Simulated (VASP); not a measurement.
Write the native input for VASP 6.6.1 that does the following.

* Task: single point
* Functional: PBEsol
* Potentials or basis: VASP PAW PBE potentials, release 64 (W_sv, S)
* Cutoff: 520 eV
* k mesh: 12 × 12 × 2
* Occupations: gaussian, width 0.02 eV
* Spin: no spin polarisation
* Dipole correction: no
* Further INCAR settings: ALGO = Normal; EDIFF = 1e-06; NBANDS = 20

The structure of WS2 lies in POSCAR:

```
WS2
1.0
    3.1457762274      0.0000000000      0.0000000000
   -1.5728881137      2.7243221276      0.0000000000
    0.0000000000      0.0000000000     17.4620236936
W S
1 2
Direct
    0.3333333333      0.6666666667      0.0000000000
    0.6666666667      0.3333333333      0.9102792400
    0.6666666667      0.3333333333      0.0897207600
```

These files were run (other wordings do the same):

INCAR

```
PREC = Accurate ; ENCUT = 520
EDIFF = 1E-6 ; ISMEAR = 0
SIGMA = 0.02 ; LREAL = F
LASPH = T ; NELM = 80
ALGO = Normal ; ISIF = 2
LWAVE = F ; LCHARG = F
GGA = PS ; NBANDS = 20
```

KPOINTS

```
regular mesh
0
Gamma
  12 12 2
```

Potentials or basis: VASP PAW PBE potentials, release 64 (W_sv, S).

Run with:

```console
$ cat potpaw_PBE.64/W_sv/POTCAR potpaw_PBE.64/S/POTCAR > POTCAR
$ mpirun -np 1 vasp_std > vasp.out
```

It gave:

```yaml
Largest_force: 0.025 eV/Å
Band_gap_on_the_k_mesh: 1.94 eV
```

Caveat: there is no dipole correction, which matters where the two faces differ; the PAW data sets were made with another functional, which shifts forces and pressure a little; spin-orbit coupling is left out, which moves the levels of the heavy elements.

Wall time 7.2 min on 1 thread of AMD EPYC 7R43 64-Core Processor (Zen 3), with other jobs on the host, peak memory 0.26 GiB.
